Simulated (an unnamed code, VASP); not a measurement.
One calculation of AlNi3, two programs

File POSCAR:

```
AlNi3
1.0
    3.5666788946      0.0000000000      0.0000000000
    0.0000000000      3.5666788946      0.0000000000
    0.0000000000      0.0000000000      3.5666788946
Al Ni
1 3
Direct
    0.0000000000      0.0000000000      0.0000000000
    0.0000000000      0.5000000000      0.5000000000
    0.5000000000      0.0000000000      0.5000000000
    0.5000000000      0.5000000000      0.0000000000
```

INCAR.step1

```
PREC = Accurate ; ENCUT = 520
ISMEAR = 0 ; SIGMA = 0.1
LREAL = F ; LASPH = T
NELM = 150 ; ISPIN = 2
MAGMOM = 0 2 2 2 ; LMAXMIX = 4
NBANDS = 28 ; GGA = PE
ALGO = Normal ; EDIFF = 1E-4
LWAVE = T ; LCHARG = F
```

INCAR.step2

```
PREC = Accurate ; ENCUT = 520
EDIFF = 1E-7 ; ISMEAR = 0
SIGMA = 0.1 ; LREAL = F
LASPH = T ; NELM = 150
ALGO = Normal ; ISIF = 2
LWAVE = F ; LCHARG = T
ISPIN = 2 ; MAGMOM = 0 2 2 2
LORBIT = 11 ; LMAXMIX = 4
METAGGA = R2SCAN ; LMIXTAU = T
LELF = T ; LVHAR = T
NBANDS = 28 ; ISTART = 1
```

File KPOINTS:

```
Automatic mesh
0
Gamma
  12 12 12
```

Input for the unnamed code:

```yaml
crystal:
  lattice:
    - [3.5666788946, 0.0, 0.0]
    - [0.0, 3.5666788946, 0.0]
    - [0.0, 0.0, 3.5666788946]
  atoms:
    - { symbol: Al, position: [0.0, 0.0, 0.0] }
    - { symbol: Ni, position: [0.0, 0.5, 0.5], spin: 2.0 }
    - { symbol: Ni, position: [0.5, 0.0, 0.5], spin: 2.0 }
    - { symbol: Ni, position: [0.5, 0.5, 0.0], spin: 2.0 }
basis:
  ecutwfc: 500
kpoints:
  mp_grid: { grid: [12, 12, 12] }
  band_path:
    path:
      - [[0.0, 0.0, 0.0], [0.0, 0.5, 0.0], [0.5, 0.5, 0.0], [0.0, 0.0, 0.0], [0.5, 0.5, 0.5], [0.0, 0.5, 0.0]]
      - [[0.5, 0.5, 0.5], [0.5, 0.5, 0.0]]
    npoints: 14
hamiltonian:
  xc: r2scan
scf:
  occupations: { method: gaussian, width: 0.1 }
  n_extra_bands: 10
output:
  forces: true
  stress: true
  eigenvalues: true
  populations: true
  dos: { projected: true, de: 0.02, nscf_kmesh: { grid: [18, 18, 18] } }
  bader: true
  write_density: true
  write_potential: true
  elf: true
  volumetric_format: npy
magnetization:
  spin_polarized: true
```

Alike in both runs: task single point; functional r2SCAN; k mesh 12 × 12 × 12; occupations gaussian, width 0.1 eV; collinear spin.

|  | VASP | unnamed code |
| --- | --- | --- |
| version | VASP 6.6.1 | unnamed code |
| potentials or method | VASP PAW PBE potentials, release 64 (Al, Ni) | scalar-relativistic, plane waves, PAW |
| plane-wave cutoff (eV) | 520 | 500 |
| valence electrons in the cell | 33 | 57 |

|  | VASP | unnamed code | unnamed code less VASP |
| --- | --- | --- | --- |
| gap on the k mesh at the Fermi level (eV) | none | none | - |
| pressure (GPa) | -6.3 | -6.4 | -0.11 |
| net moment per atom (μB) | 0.22 | 0.23 | +0.006 |
| size of the moment on the site where the two differ most (μB) | 0.34 | 0.37 | +0.034 |

VASP's potentials were made for PBE, not for r2SCAN. Site moments also hang on the region over which each program counts them. A gap of «none» marks a metal or a gap that the smearing closes. The functional is the same, so the differences come from potentials, cutoffs and numerics. VASP's potentials hold 33 valence electrons a cell and the unnamed code's 57, so a difference there can come from the potentials and not from the codes. The unnamed code's warnings: stability check not made.

Time and hardware:

- unnamed code: 159 s of wall time on 1 thread of an Intel Xeon at 2.7 GHz, started by `dft run input.yaml --threads 1 --pin off --max-ram 2560MiB --backend cpu --events-out ev --progress --plain --runs-dir out`.

Each time is that of a single run on a shared host, so it is rough. A time includes anything else that the run computed. The unnamed code was a development build. These times show the scale of the cost.
